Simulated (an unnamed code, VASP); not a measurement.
**One calculation of Sr2Be, two programs**

File INCAR:

```
PREC     = Accurate       # precision mode
ENCUT    = 600            # plane-wave cutoff, eV
EDIFF    = 1E-7           # SCF threshold, eV
ISMEAR   = 0              # smearing method
SIGMA    = 0.1            # smearing width, eV
LREAL    = F              # projectors in reciprocal space
LASPH    = T              # aspherical terms in the spheres
NELM     = 120            # most SCF steps
ALGO     = Normal         # electronic algorithm
ISIF     = 3              # what is computed and relaxed
LWAVE    = F              # write WAVECAR
LCHARG   = F              # write CHGCAR
GGA      = PE             # functional
IBRION   = 2              # ionic algorithm
NSW      = 90             # ionic steps
EDIFFG   = -0.04          # ionic threshold
GGA_COMPAT= F            
NELMIN   = 4
```

File KPOINTS:

```
Automatic mesh
0
Gamma
  4 4 4
```

File POSCAR:

```
Sr2Be
1.0
    0.0000000000      4.1867706764      4.1867706764
    4.1867706764      0.0000000000      4.1867706764
    4.1867706764      4.1867706764      0.0000000000
Sr Be
4 2
Direct
    0.6250000000      0.6250000000      0.6250000000
    0.1250000000      0.6250000000      0.6250000000
    0.6250000000      0.6250000000      0.1250000000
    0.6250000000      0.1250000000      0.6250000000
    0.0000000000      0.0000000000      0.0000000000
    0.2500000000      0.2500000000      0.2500000000
```

Input for the unnamed code:

```yaml
crystal:
  lattice:
    - [0.0, 4.1867706764, 4.1867706764]
    - [4.1867706764, 0.0, 4.1867706764]
    - [4.1867706764, 4.1867706764, 0.0]
  atoms:
    - { symbol: Sr, position: [0.625, 0.625, 0.625] }
    - { symbol: Sr, position: [0.125, 0.625, 0.625] }
    - { symbol: Sr, position: [0.625, 0.625, 0.125] }
    - { symbol: Sr, position: [0.625, 0.125, 0.625] }
    - { symbol: Be, position: [0.0, 0.0, 0.0] }
    - { symbol: Be, position: [0.25, 0.25, 0.25] }
basis:
  ecutwfc: 420
kpoints:
  mp_grid: { grid: [4, 4, 4] }
hamiltonian:
  xc: pbe
scf:
  occupations: { method: gaussian, width: 0.1 }
  lower_state_search: "off"
output:
  forces: true
  stress: true
  eigenvalues: true
relax:
  adjacent_minimum: "off"
  f_tol: 0.04
  max_steps: 70
  cell: { stress_tol: 0.4 }
```

Alike in both runs: task relaxation of cell and atoms; functional PBE; k mesh 4 × 4 × 4; occupations gaussian, width 0.1 eV; no spin polarisation.

|  | VASP | unnamed code |
| --- | --- | --- |
| version | VASP 6.6.1 | unnamed code |
| potentials or method | VASP PAW PBE potentials, release 64 (Sr_sv, Be), cutoff 600 eV | scalar-relativistic, plane waves, PAW |
| valence electrons in the cell | 44 | 44 |

```tsv
	VASP	unnamed code	unnamed code less VASP
gap on the k mesh at the Fermi level, each at its own relaxed structure (eV)	none	none	-
relaxed volume (Å³/atom)	40.24	40.55	+0.306
relaxed length of the cell vector where the two differ most in proportion (Å)	6.990	7.007	+0.0177
```

A gap of «none» marks a metal or a gap that the smearing closes.

Noted on VASP's run: the volume moved by over 15 %.

Cost of the runs:

|  | unnamed code | VASP |
| --- | --- | --- |
| wall time | 19 s | not given |
| run on | 1 thread | 1 core |
| processor | Arm Neoverse V1 | Intel Xeon 6975P-C (Granite Rapids) |
| launch command | `dft run input.yaml --threads 1 --pin off --max-ram 2560MiB --backend cpu --events-out ev --progress --plain --runs-dir out` | `mpirun -np 1 vasp_std > vasp.out` |

Each time is that of a single run on a shared host, so it is rough. The unnamed code's time covers its whole relaxation, of 6 steps. The unnamed code was a development build.
